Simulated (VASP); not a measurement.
# HfO2 in VASP: notebook, part 2 of 2

VASP 6.6.1.

### Step 3. Single point, PBE+D3(BJ)

This run uses another cell than the first one.

Input file INCAR:

```
SYSTEM = HfO2
PREC = Accurate
ENCUT = 520
EDIFF = 1E-6
ISMEAR = 0
SIGMA = 0.02
LREAL = .False.
LASPH = .True.
NELM = 120
ALGO = Normal
ISIF = 2
LWAVE = .False.
LCHARG = .False.
LDIPOL = .True.
IDIPOL = 3
DIPOL = 0.5 0.5 0.500
GGA = PE
IVDW = 12
NBANDS = 18
GGA_COMPAT = .False.
NELMDL = -8
```

Input file KPOINTS:

```
Automatic mesh
0
Gamma
  9 9 1
  0 0 0
```

Input file POSCAR:

```
HfO2
1.0
    3.3290000000      0.0000000000      0.0000000000
   -1.6645000000      2.8829985692      0.0000000000
    0.0000000000      0.0000000000     32.0000000000
Hf O
1 2
Direct
    0.0000000000      0.0000000000      0.5000000000
    0.3333333333      0.6666666667      0.5272656250
    0.6666666667      0.3333333333      0.4727343750
```

Potentials or basis: VASP PAW PBE potentials, release 64 (Hf_pv, O).

Started as:

```bash
$ cat potpaw_PBE.64/Hf_pv/POTCAR potpaw_PBE.64/O/POTCAR > POTCAR
$ mpirun -np 1 vasp_std > vasp.out
```

OUTCAR:

```text
SYSTEM = HfO2
   PREC = Accurate
   ENCUT = 520
   EDIFF = 1E-6
   ISMEAR = 0
   LREAL = .False.
   LASPH = .True.
   NELM = 120
   ISIF = 2
   GGA = PE
   IVDW = 12
   NELMDL = -8
 IVDW          = 12

 ion  position               nearest neighbor table
   1  0.000  0.000  0.500-   2 2.11   3 2.11   3 2.11   2 2.11   3 2.11   2 2.11
   2  0.333  0.667  0.527-   1 2.11   1 2.11   1 2.11
   3  0.667  0.333  0.473-   1 2.11   1 2.11   1 2.11

  LATTYP: Found a hexagonal cell.
 ALAT       =     3.3290000000
 C/A-ratio  =     9.6124962451

  Lattice vectors:

 A1 = (   3.3290000000,   0.0000000000,   0.0000000000)
 A2 = (  -1.6645000000,   2.8829985692,   0.0000000000)
 A3 = (   0.0000000000,   0.0000000000,  32.0000000000)

Analysis of symmetry for initial positions (statically):
=====================================================================
 Subroutine PRICEL returns:
 Original cell was already a primitive cell.

 Routine SETGRP: Setting up the symmetry group for a
 hexagonal supercell.

 Subroutine GETGRP returns: Found 12 space group operations
 (whereof 12 operations were pure point group operations)
 out of a pool of 24 trial point group operations.

The static configuration has the point symmetry D_3d.

Analysis of symmetry for dynamics (positions and initial velocities):
=====================================================================
 Subroutine PRICEL returns:
 Original cell was already a primitive cell.

 Routine SETGRP: Setting up the symmetry group for a
 hexagonal supercell.

 Subroutine GETGRP returns: Found 12 space group operations
 (whereof 12 operations were pure point group operations)
 out of a pool of 24 trial point group operations.

The dynamic configuration has the point symmetry D_3d.

 Subroutine INISYM returns: Found 12 space group operations
 (whereof 12 operations are pure point group operations),
 and found     1 'primitive' translations

----------------------------------------------------------------------------------------

                                     Primitive cell
[... 108 lines left out ...]
   IVDW    =    12    specifies the selected vdW correction
   LEPSILON=     F    determine dielectric tensor
   LRPA    =     F    only Hartree local field effects (RPA)
 non-spin polarized calculation
 Gauss-broadening in eV      SIGMA  =   0.02
  energy-cutoff  :      520.00
  volume of cell :      307.12
 maximum number of plane-waves:      8316
 NGX is ok and might be reduce to    28
   NGX = 13   NGY = 13   NGZ =119

 dipolmoment           0.000000      0.000000      0.000000 electrons x Angstroem

 number of electron      21.9999994 magnetization

 dipolmoment           0.000000      0.000000     -0.000000 electrons x Angstroem

 Free energy of the ion-electron system (eV)
  ---------------------------------------------------
  ext. energy  EPLUGINS =         0.00000000
  ---------------------------------------------------
  free energy    TOTEN  =       -29.71555858 eV

  energy without entropy =      -29.71555858  energy(sigma->0) =      -29.71555858

 E-fermi :  -6.0586     XC(G=0):  -1.6998

 val. band max:       -6.2563830432   @ k =   0.2222   0.1111   0.0000
 cond. band min:      -1.6434590760   @ k =   0.3333   0.3333   0.0000
 fundamental gap:      4.6129239672
 Fermi energy:        -6.0586253990

 k-point     1 :       0.0000    0.0000    0.0000
  band No.  band energies     occupation
      1     -35.5042      2.00000
      2     -35.0345      2.00000
      3     -35.0345      2.00000
      4     -23.4161      2.00000
      5     -21.3991      2.00000
      6     -10.1244      2.00000
[... 229 lines left out ...]
      5     -21.9880      2.00000
      6      -9.4236      2.00000
[... 10 lines left out ...]
     17       4.9224      0.00000
     18       5.8582      0.00000

------------------------ aborting loop because EDIFF is reached ----------------------------------------

 vacuum level on the upper side and lower side of the slab       (xc-potential included)        -0.006        -0.006

 Edisp (eV)   -0.30549

 E8    (eV) :    -0.1377

  FORCE on cell =-STRESS in cart. coord.  units (eV):
  Direction    XX          YY          ZZ          XY          YZ          ZX
  --------------------------------------------------------------------------------------
  -------------------------------------------------------------------------------------
  Total      -2.10397    -2.10397     1.34181     0.00000     0.00000     0.00000
  in kB     -10.97597   -10.97597     6.99994     0.00000     0.00000     0.00000
  external pressure =       -4.98 kB  Pullay stress =        0.00 kB

 VOLUME and BASIS-vectors are now :
 -----------------------------------------------------------------------------
  energy-cutoff  :      520.00
  volume of cell :      307.12
      direct lattice vectors                 reciprocal lattice vectors
     3.329000000  0.000000000  0.000000000     0.300390508  0.173430540  0.000000000
    -1.664500000  2.882998569  0.000000000     0.000000000  0.346861081  0.000000000
     0.000000000  0.000000000 32.000000000     0.000000000  0.000000000  0.031250000

 POSITION                                       TOTAL-FORCE (eV/Angst)
 -----------------------------------------------------------------------------------
      0.00000      0.00000     16.00000        -0.000000      0.000000      0.000000
     -0.00000      1.92200     16.87250         0.000000     -0.000000      0.796271
      1.66450      0.96100     15.12750        -0.000000      0.000000     -0.796271
 -----------------------------------------------------------------------------------
    total drift:                                0.000000      0.000000      0.000000

  FREE ENERGIE OF THE ION-ELECTRON SYSTEM (eV)
  ---------------------------------------------------
  free  energy   TOTEN  =       -30.0210528352 eV

  energy  without entropy=      -30.0210528352  energy(sigma->0) =      -30.02105284

 vacuum level on the upper side and lower side of the slab         1.149         1.149
```

OSZICAR:

```text
N       E                     dE             d eps       ncg     rms          rms(c)
DAV:   1     0.150935885901E+03    0.15094E+03   -0.98681E+03   536   0.877E+02
DAV:   2    -0.114375864817E+02   -0.16237E+03   -0.15491E+03   616   0.200E+02
DAV:   3    -0.353061679637E+02   -0.23869E+02   -0.23798E+02   504   0.811E+01
[... 18 lines left out ...]
DAV:  22    -0.297155414808E+02   -0.19113E-04   -0.44036E-07   538   0.247E-03    0.924E-04
DAV:  23    -0.297155553727E+02   -0.13892E-04   -0.44796E-07   410   0.195E-03    0.828E-04
DAV:  24    -0.297155572126E+02   -0.18399E-05   -0.68743E-08   514   0.830E-04    0.598E-04
DAV:  25    -0.297155582778E+02   -0.10652E-05   -0.10770E-08   454   0.402E-04    0.343E-04
DAV:  26    -0.297155585783E+02   -0.30044E-06   -0.31033E-09   454   0.211E-04
   1 F= -.30021053E+02 E0= -.30021053E+02  d E =-.578211E-45
```

stdout:

```text
POSCAR found type information on POSCAR HfO
 POSCAR found :  2 types and       3 ions
 scaLAPACK will be used
 LDA part: xc-table for (Slater+PW92), standard interpolation
 POSCAR, INCAR and KPOINTS ok, starting setup
 FFT: planning ... GRIDC
 FFT: planning ... GRID_SOFT
 FFT: planning ... GRID
 WAVECAR not read
 entering main loop
```

It took 2.4 min on 1 thread of Intel Xeon 8481C, shared host; peak memory 0.48 GiB.

Results:

```
Free energy                : -30.0211 eV
Largest force              : 0.796 eV/Å
Band gap on the k mesh     : 4.61 eV (least direct gap 5.08 eV)
Dispersion energy per atom : -0.102 eV
```

Forces in eV/Å, atoms in the order of the input:
```
Hf   0.000  0.000  0.000
O    0.000  0.000  0.796
O    0.000  0.000 -0.796
```

Levels at points of the mesh, in eV from the valence-band top:
```
           k point  band 9  band 10  band 11  band 12  band 13  band 14
(0.00, 0.00, 0.00)   -0.69    -0.22    -0.22     5.01     5.03     5.03
```

Caveat: spin-orbit coupling is left out, which moves the levels of the heavy elements.

### Step 4. Single point, PBE+D3(BJ)

This run uses another cell than the first one.

Input file INCAR:

```
SYSTEM = HfO2
PREC = Accurate ; ENCUT = 520
EDIFF = 1E-6 ; ISMEAR = 0
SIGMA = 0.02 ; LREAL = .FALSE.
LASPH = .TRUE. ; NELM = 120
ALGO = Normal ; ISIF = 2
LWAVE = .FALSE. ; LCHARG = .TRUE.
LDIPOL = .TRUE. ; IDIPOL = 3
DIPOL = 0.5 0.5 0.500 ; GGA = PE
IVDW = 12 ; LELF = .TRUE.
LVHAR = .TRUE. ; LVACPOTAV = .TRUE.
NBANDS = 18 ; GGA_COMPAT = .FALSE.
NELMDL = -8
```

Input file KPOINTS:

```
Automatic mesh
0
G
  9 9 1
  0 0 0
```

Input file POSCAR:

```
HfO2
1.0
    3.3290000000      0.0000000000      0.0000000000
   -1.6645000000      2.8829985692      0.0000000000
    0.0000000000      0.0000000000     32.0000000000
Hf O
1 2
Direct
    0.0000000000      0.0000000000      0.5000000000
    0.3333333333      0.6666666667      0.5293750000
    0.6666666667      0.3333333333      0.4706250000
```

Started as:

```bash
$ cat potpaw_PBE.64/Hf_pv/POTCAR potpaw_PBE.64/O/POTCAR > POTCAR
$ mpirun -np 1 vasp_std > vasp.out
```

Run time: 2.8 min. Hardware: 1 thread of Intel Xeon 8481C, shared host; peak memory 0.48 GiB.

It converged, with:

| Quantity | Value |
| --- | --- |
| Free energy | -30.0549 eV |
| Largest force | 0.284 eV/Å |
| Band gap on the k mesh | 4.69 eV (least direct gap 4.96 eV) |
| Dispersion energy per atom | -0.101 eV |
| Ionisation potential of the upper face | 7.68 eV |

Forces on the atoms (eV/Å):
```
Hf   0.000  0.000  0.000
O    0.000  0.000 -0.284
O    0.000  0.000  0.284
```

Levels at points of the mesh, in eV from the valence-band top:
| k point | band 9 | band 10 | band 11 | band 12 | band 13 | band 14 |
| --- | --- | --- | --- | --- | --- | --- |
| (0.00, 0.00, 0.00) | -0.58 | -0.26 | -0.26 | 4.91 | 4.91 | 5.06 |

Caveat: spin-orbit coupling is left out, which moves the levels of the heavy elements.

### Step 5. The runs side by side

| cell | gap on the mesh (eV) | largest force (eV/Å) |
| --- | --- | --- |
| a = 3.243, b = 3.243, c = 32.000 Å, angles 90.0, 90.0, 120.0°, 3 atoms, atomic positions A | 5.05 | 0.38 |
| a = 3.329, b = 3.329, c = 32.000 Å, angles 90.0, 90.0, 120.0°, 3 atoms, atomic positions B | 4.61 | 0.80 |
| a = 3.329, b = 3.329, c = 32.000 Å, angles 90.0, 90.0, 120.0°, 3 atoms, atomic positions A | 4.69 | 0.28 |

Alike in all rows: task single point; level PBE+D3(BJ); potentials or basis VASP PAW PBE potentials, release 64 (Hf_pv, O); no spin polarisation; k mesh 9 × 9 × 1; cutoff (eV) 520; smearing gaussian 0.02 eV.

Caveats: spin-orbit coupling is left out, which moves the levels of the heavy elements.

Total energies depend on the potentials used, so only differences within one code and one set of settings carry meaning.
